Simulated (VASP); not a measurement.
Set up this calculation in VASP 6.6.1, as the native input.

```yaml
Task: single point
Functional: PBE
Potentials_or_basis: VASP PAW PBE potentials, release 64 (Ta_pv, V_sv)
Cutoff: 520 eV
k_mesh: 12 × 12 × 8
Occupations: gaussian, width 0.1 eV
Spin: no spin polarisation
Dipole_correction: no
Further_INCAR_settings: ALGO = Fast; EDIFF = 1e-06; NBANDS = 60
```

The structure of TaV3 lies in POSCAR:

```
TaV3
1.0
    5.4150969915      0.0000000000      0.0000000000
   -2.7075484957      4.6896115586      0.0000000000
    0.0000000000      0.0000000000      4.7714982348
Ta V
2 6
Direct
    0.3333333333      0.6666666667      0.2500000000
    0.6666666667      0.3333333333      0.7500000000
    0.8416042075      0.6832084150      0.2500000000
    0.1583957925      0.8416042075      0.7500000000
    0.3167915850      0.1583957925      0.2500000000
    0.1583957925      0.3167915850      0.7500000000
    0.8416042075      0.1583957925      0.2500000000
    0.6832084150      0.8416042075      0.7500000000
```

One way to write it, as run:

INCAR

```
ALGO = Fast ; EDIFF = 1E-6
ENCUT = 520 ; GGA = PE
ISIF = 2 ; ISMEAR = 0
LASPH = True ; LCHARG = True
LELF = True ; LREAL = False
LVHAR = True ; LWAVE = False
NBANDS = 60 ; NELM = 80
PREC = Accurate ; SIGMA = 0.1
```

KPOINTS

```
k-points
0
Gamma
  12 12 8
```

Potentials or basis: VASP PAW PBE potentials, release 64 (Ta_pv, V_sv).

Launch:

```sh
$ cat potpaw_PBE.64/Ta_pv/POTCAR potpaw_PBE.64/V_sv/POTCAR > POTCAR
$ mpirun -np 1 vasp_std > vasp.out
```

It gave:

```
Pressure               : 0.2 GPa
Largest force          : 0.014 eV/Å
Band gap on the k mesh : zero (bands 50 and 51 overlap by 1.08 eV)
```

Caveat: spin-orbit coupling is left out, which moves the levels of the heavy elements.

Run time: 16 min on 1 thread of Intel(R) Xeon(R) Processor (Emerald Rapids) (shared host), peak memory 0.6 GiB.
